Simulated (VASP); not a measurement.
# BP (P1) in VASP: single point with PBEsol

Aim: the single point of BP with PBEsol.

Everything below comes from runs of VASP 6.6.1. Logs are shortened: lines on timing, memory, paths and dates and some standing lists are left out, and cuts for length are marked.

### Step 1. The cell of the first run

The typed cell holds 16 atoms: a = 6.160 Å, b = 6.160 Å, c = 5.015 Å, α = 90.00°, β = 90.00°, γ = 120.00°.

### Step 2. Single point, PBEsol

File INCAR:

```
ALGO = Normal ; EDIFF = 1E-6
ENCUT = 520 ; GGA = PS
ISIF = 2 ; ISMEAR = -1
LASPH = T ; LCHARG = F
LREAL = Auto ; LWAVE = F
NBANDS = 46 ; NELM = 100
PREC = Accurate ; SIGMA = 0.02
```

File KPOINTS:

```
k-points
0
Gamma
  3 3 4
```

File POSCAR:

```
BP
1.0
    6.1598173775      0.0000000000      0.0000000000
   -3.0799086887      5.3345583316      0.0000000000
    0.0000000000      0.0000000000      5.0145727567
B P
8 8
Direct
   -0.0184368011     -0.0076711130     -0.1576012630
   -0.0090893283     -0.0049393030      0.3626283012
   -0.0184904676      0.4710389959      0.0378620491
    0.0137526597      0.5274292313      0.5372906388
    0.4824496852     -0.0135049606     -0.0224150701
    0.4973380672      0.0098797308      0.4886264731
    0.4873391569      0.4777038401      0.0310770244
    0.4916681899      0.5078193604      0.5306898771
    0.1816253044      0.3530132924      0.2584936071
    0.3279932805      0.1640047677      0.7688062746
    0.1745345556      0.8295346540      0.2539075733
    0.3414044092      0.6685993063      0.7493463915
    0.6605460912      0.3247132925      0.2543658377
    0.8246006717      0.1746676936      0.7636307589
    0.6570005353      0.8346732238      0.2462979520
    0.8224188515      0.6499351557      0.7443728870
```

Potentials or basis: VASP PAW PBE potentials, release 64 (B, P).

Launch:

```
$ cat potpaw_PBE.64/B/POTCAR potpaw_PBE.64/P/POTCAR > POTCAR
$ mpirun -np 1 vasp_std > vasp.out
```

OUTCAR:

```text
EDIFF = 1E-6
   ENCUT = 520
   GGA = PS
   ISIF = 2
   ISMEAR = -1
   LASPH = T
   LREAL = Auto
   NELM = 100
   PREC = Accurate

 ion  position               nearest neighbor table
   1  0.982  0.992  0.842-  14 1.85  10 1.88  16 1.89
   2  0.991  0.995  0.363-  15 1.87  11 1.94   9 1.98
   3  0.982  0.471  0.038-  13 2.03   9 2.04  14 2.10  11 2.20  16 2.33  12 2.41
   4  0.014  0.527  0.537-  16 1.98  12 2.05  11 2.15  14 2.20   9 2.30  13 2.36
   5  0.482  0.986  0.978-  12 2.05  10 2.06  14 2.12  11 2.15  15 2.20  13 2.28
   6  0.497  0.010  0.489-  13 2.05  11 2.09  15 2.16  14 2.22  10 2.23  12 2.24
   7  0.487  0.478  0.031-   9 2.00  13 2.07  10 2.13  15 2.19  12 2.29  16 2.29
   8  0.492  0.508  0.531-  12 1.99  16 2.07   9 2.14  10 2.19  15 2.25  13 2.33
   9  0.182  0.353  0.258-   2 1.98   7 2.00   3 2.04   8 2.14   4 2.30  15 2.95  11 2.96
  10  0.328  0.164  0.769-   1 1.88   5 2.06   7 2.13   8 2.19   6 2.23
  11  0.175  0.830  0.254-   2 1.94   6 2.09   5 2.15   4 2.15   3 2.20  15 2.96   9 2.96
  12  0.341  0.669  0.749-   8 1.99   5 2.05   4 2.05   6 2.24   7 2.29   3 2.41
  13  0.661  0.325  0.254-   3 2.03   6 2.05   7 2.07   5 2.28   8 2.33   4 2.36
  14  0.825  0.175  0.764-   1 1.85   3 2.10   5 2.12   4 2.20   6 2.22  16 2.94
  15  0.657  0.835  0.246-   2 1.87   6 2.16   7 2.19   5 2.20   8 2.25   9 2.95  11 2.96
  16  0.822  0.650  0.744-   1 1.89   4 1.98   8 2.07   7 2.29   3 2.33  14 2.94

  LATTYP: Found a hexagonal cell.
 ALAT       =     6.1598173775
 C/A-ratio  =     0.8140781535

  Lattice vectors:

 A1 = (   6.1598173775,   0.0000000000,   0.0000000000)
 A2 = (  -3.0799086887,   5.3345583316,   0.0000000000)
 A3 = (   0.0000000000,   0.0000000000,   5.0145727567)

Analysis of symmetry for initial positions (statically):
=====================================================================
 Subroutine PRICEL returns:
 Original cell was already a primitive cell.

 Routine SETGRP: Setting up the symmetry group for a
 hexagonal supercell.

 Subroutine GETGRP returns: Found  1 space group operations
 (whereof  1 operations were pure point group operations)
 out of a pool of 24 trial point group operations.

The static configuration has the point symmetry C_1 .

Analysis of symmetry for dynamics (positions and initial velocities):
=====================================================================
 Subroutine PRICEL returns:
 Original cell was already a primitive cell.

 Routine SETGRP: Setting up the symmetry group for a
 hexagonal supercell.

 Subroutine GETGRP returns: Found  1 space group operations
 (whereof  1 operations were pure point group operations)
 out of a pool of 24 trial point group operations.

The dynamic configuration has the point symmetry C_1 .

 Subroutine INISYM returns: Found  1 space group operations
 (whereof  1 operations are pure point group operations),
 and found     1 'primitive' translations

----------------------------------------------------------------------------------------

                                     Primitive cell

  volume of cell :     164.7784

  direct lattice vectors                    reciprocal lattice vectors
     6.159817377  0.000000000  0.000000000     0.162342475  0.093728472  0.000000000
    -3.079908689  5.334558332  0.000000000     0.000000000  0.187456944  0.000000000
     0.000000000  0.000000000  5.014572757     0.000000000  0.000000000  0.199418784

  length of vectors
     6.159817377  6.159817377  5.014572757     0.187456944  0.187456944  0.199418784

  position of ions in fractional coordinates (direct lattice)
     0.981563199  0.992328887  0.842398737
     0.990910672  0.995060697  0.362628301
     0.981509532  0.471038996  0.037862049
     0.013752660  0.527429231  0.537290639
     0.482449685  0.986495039  0.977584930
     0.497338067  0.009879731  0.488626473
[... 8 lines left out ...]
     0.657000535  0.834673224  0.246297952
     0.822418851  0.649935156  0.744372887

  ion indices of the primitive-cell ions
   primitive index   ion index
                 1           1
                 2           2
                 3           3
                 4           4
                 5           5
                 6           6
[... 8 lines left out ...]
                15          15
                16          16

----------------------------------------------------------------------------------------

 KPOINTS: k-points

Automatic generation of k-mesh.
 Grid dimensions read from file:
 generate k-points for:    3    3    4

 Generating k-lattice:

  Cartesian coordinates                     Fractional coordinates (reciprocal lattice)
     0.054114158  0.031242824  0.000000000     0.333333333  0.000000000  0.000000000
     0.000000000  0.062485648  0.000000000     0.000000000  0.333333333  0.000000000
     0.000000000  0.000000000  0.049854696     0.000000000  0.000000000  0.250000000

  Length of vectors
     0.062485648  0.062485648  0.049854696

  Shift w.r.t. Gamma in fractional coordinates (k-lattice)
     0.000000000  0.000000000  0.000000000

 Subroutine IBZKPT returns following result:
 ===========================================

 Found     19 irreducible k-points:

 Following reciprocal coordinates:
            Coordinates               Weight
  0.000000  0.000000  0.000000      1.000000
  0.333333  0.000000  0.000000      2.000000
  0.000000  0.333333  0.000000      2.000000
 -0.333333  0.333333  0.000000      2.000000
  0.333333  0.333333  0.000000      2.000000
  0.000000  0.000000  0.250000      2.000000
[... 11 lines left out ...]
 -0.333333  0.333333  0.500000      2.000000
  0.333333  0.333333  0.500000      2.000000
   k-points           NKPTS =     19   k-points in BZ     NKDIM =     19   number of bands    NBANDS=     46
   number of dos      NEDOS =    301   number of ions     NIONS =     16
   total plane-waves  NPLWV =  92160
   dimension x,y,z NGX =    48 NGY =   48 NGZ =   40
   dimension x,y,z NGXF=    96 NGYF=   96 NGZF=   80
   ions per type =               8   8
   NGX,Y,Z   is equivalent  to a cutoff of  12.95, 12.95, 13.26 a.u.
   NGXF,Y,Z  is equivalent  to a cutoff of  25.91, 25.91, 26.52 a.u.
 SYSTEM =  unknown system
   PREC   = accura    normal or accurate (medium, high low for compatibility)
   ISTART =      0    job   : 0-new  1-cont  2-samecut
   ICHARG =      2    charge: 1-file 2-atom 10-const
   ISPIN  =      1    spin polarized calculation?
   LNONCOLLINEAR =      F non collinear calculations
   LSORBIT =      F    spin-orbit coupling
   LASPH  =      T    aspherical Exc in radial PAW
   ENCUT  =  520.0 eV  38.22 Ry    6.18 a.u.  11.45 11.45  9.32*2*pi/ulx,y,z
   NELM   =    100;   NELMIN=  2; NELMDL= -5     # of ELM steps
   EDIFF  = 0.1E-05   stopping-criterion for ELM
   LREAL  =      T    real-space projection
   EDIFFG = 0.1E-04   stopping-criterion for IOM
   NSW    =      0    number of steps for IOM
   IBRION =     -1    ionic relax: 0-MD 1-quasi-New 2-CG
   NFREE  =      0    steps in history (QN), initial steepest desc. (CG)
   ISIF   =      2    stress and relaxation
   ISYM   =      2    0-nonsym 1-usesym 2-fastsym
   POTIM  = 0.5000    time-step for ionic-motion
   TEBEG  =    0.0;   TEEND  =   0.0 temperature during run
   PSTRESS=    0.0 pullay stress
   NELECT =      64.0000    total number of electrons
   NUPDOWN=      -1.0000    fix difference up-down
   EMIN   =  10.00;   EMAX   =-10.00  energy-range for DOS
   EFERMI =   0.00;   METHOD = LEGACY
   ISMEAR =    -1;   SIGMA  =   0.02  broadening in eV -4-tet -1-fermi 0-gaus
   EFERMI_NEDOS =   21; number of points for ismear=-14 and -15
   IALGO  =     38    algorithm
   IMIX   =      4    mixing-type and parameters
     AMIX     =   0.40;   BMIX     =  1.00
     AMIX_MAG =   1.60;   BMIX_MAG =  1.00
  volume/ion in A,a.u.               =      10.30        69.50
  Fermi-wavevector in a.u.,A,eV,Ry     =   1.194450  2.257184 19.411588  1.426711
  Thomas-Fermi vector in A             =   2.330440
   LORBIT       =      0    0 simple, 1 ext, 2 COOP (PROOUT), +10 PAW based schemes
   GGA     = PS    functional components
   LHFCALC =     F    Hartree Fock is set to
   AEXX    =    0.0000 exact exchange contribution
   IVDW    =     0    specifies the selected vdW correction
   LEPSILON=     F    determine dielectric tensor
   LRPA    =     F    only Hartree local field effects (RPA)
 non-spin polarized calculation
  energy-cutoff  :      520.00
  volume of cell :      164.78
 maximum number of plane-waves:      4482
 NGX is ok and might be reduce to    48
   NGX = 23   NGY = 23   NGZ = 19

 number of electron      64.0000001 magnetization

 Free energy of the ion-electron system (eV)
  ---------------------------------------------------
  ext. energy  EPLUGINS =         0.00000000
  ---------------------------------------------------
  free energy    TOTEN  =       -93.61454099 eV

  energy without entropy =      -93.60837782  energy(sigma->0) =      -93.61145940

 E-fermi :   9.6673     XC(G=0): -11.8448

 val. band max:        9.6406746018   @ k =   0.0000   0.0000   0.5000
 cond. band min:       9.6713709612   @ k =   0.0000   0.3333   0.0000
 fundamental gap:      0.0306963594
 Fermi energy:         9.6673400937

 k-point     1 :       0.0000    0.0000    0.0000
  band No.  band energies     occupation
      1      -7.4397      2.00000
      2      -3.4865      2.00000
      3      -3.2417      2.00000
      4      -3.1720      2.00000
      5      -3.1151      2.00000
      6      -2.9798      2.00000
[... 36 lines left out ...]
     43      13.2681      0.00000
     44      13.4029      0.00000

 k-point     2 :       0.3333    0.0000    0.0000
  band No.  band energies     occupation
      1      -6.9408      2.00000
      2      -5.3972      2.00000
      3      -3.9732      2.00000
      4      -3.8969      2.00000
      5      -2.8172      2.00000
      6      -1.6547      2.00000
[... 791 lines left out ...]
 k-point    19 :       0.3333    0.3333    0.5000
  band No.  band energies     occupation
      1      -4.9355      2.00000
      2      -4.8676      2.00000
      3      -4.7138      2.00000
      4      -4.6473      2.00000
      5      -4.4687      2.00000
      6      -4.2577      2.00000
[... 36 lines left out ...]
     43      13.9404      0.00000
     44      13.9614      0.00000
 [bands above 44 left out]

------------------------ aborting loop because EDIFF is reached ----------------------------------------

  FORCE on cell =-STRESS in cart. coord.  units (eV):
  Direction    XX          YY          ZZ          XY          YZ          ZX
  --------------------------------------------------------------------------------------
  -------------------------------------------------------------------------------------
  Total        5.1295181     -0.9656783      6.9347409     -0.4203789      0.6554111     -0.2937735
  in kB       49.8754590     -9.3895073     67.4280464     -4.0874387      6.3727094     -2.8564256
  external PRESSURE =      35.9713327 kB  Pullay stress =       0.0000000 kB

 VOLUME and BASIS-vectors are now :
 -----------------------------------------------------------------------------
  energy-cutoff  :      520.00
  volume of cell :      164.78
      direct lattice vectors                 reciprocal lattice vectors
     6.159817377  0.000000000  0.000000000     0.162342475  0.093728472  0.000000000
    -3.079908689  5.334558332  0.000000000     0.000000000  0.187456944  0.000000000
     0.000000000  0.000000000  5.014572757     0.000000000  0.000000000  0.199418784

 POSITION                                       TOTAL-FORCE (eV/Angst)
 -----------------------------------------------------------------------------------
      2.98997      5.29364      4.22427         0.393741     -0.326572     -1.354750
      3.03913      5.30821      1.81843         0.767573      0.711893     -1.013204
      4.59516      2.51279      0.18986        -0.037749     -0.018148      0.696324
     -1.53972      2.81360      2.69428         0.427988     -0.090838      0.488817
     -0.06651      5.26252      4.90217         0.111670     -0.102194     -0.216687
      3.03308      0.05270      2.45025         0.207396     -0.055300     -0.373058
[... 8 lines left out ...]
      1.47629      4.45261      1.23508        -0.624010     -0.524901      0.248654
      3.06421      3.46712      3.73271        -0.365740     -0.570785      0.311790
 -----------------------------------------------------------------------------------
    total drift:                                0.005197      0.003625     -0.002907

  FREE ENERGIE OF THE ION-ELECTRON SYSTEM (eV)
  ---------------------------------------------------
  free  energy   TOTEN  =       -93.6145409880 eV

  energy  without entropy=      -93.6083778213  energy(sigma->0) =      -93.61145940
```

Wall time 3 min (1 thread of AMD EPYC 7R43 (Zen 3), shared host); peak memory 0.28 GiB.

What came out:

```yaml
Free_energy: -93.6145 eV
Pressure: 3.6 GPa
Largest_force: 1.457 eV/Å
Band_gap_on_the_k_mesh: zero (band 32 reaches 9.95 eV, above the bottom of band 33 at 8.82 eV)
```

Forces in eV/Å, atoms in the order of the input:
```
B    0.394 -0.327 -1.355
B    0.768  0.712 -1.013
B   -0.038 -0.018  0.696
B    0.428 -0.091  0.489
B    0.112 -0.102 -0.217
B    0.207 -0.055 -0.373
B    0.350 -0.112  0.395
B    0.280  0.133  0.338
P   -0.371 -0.452  0.427
P    0.680  0.574 -0.278
P   -0.085 -0.372  0.425
P   -0.620  0.058  0.062
P   -0.100  0.360  0.031
P   -1.015  0.786 -0.187
P   -0.624 -0.525  0.249
P   -0.366 -0.571  0.312
```

Caveat: the k points lie up to 0.39 Å⁻¹ apart; the PAW data sets were made with another functional, which shifts forces and pressure a little.
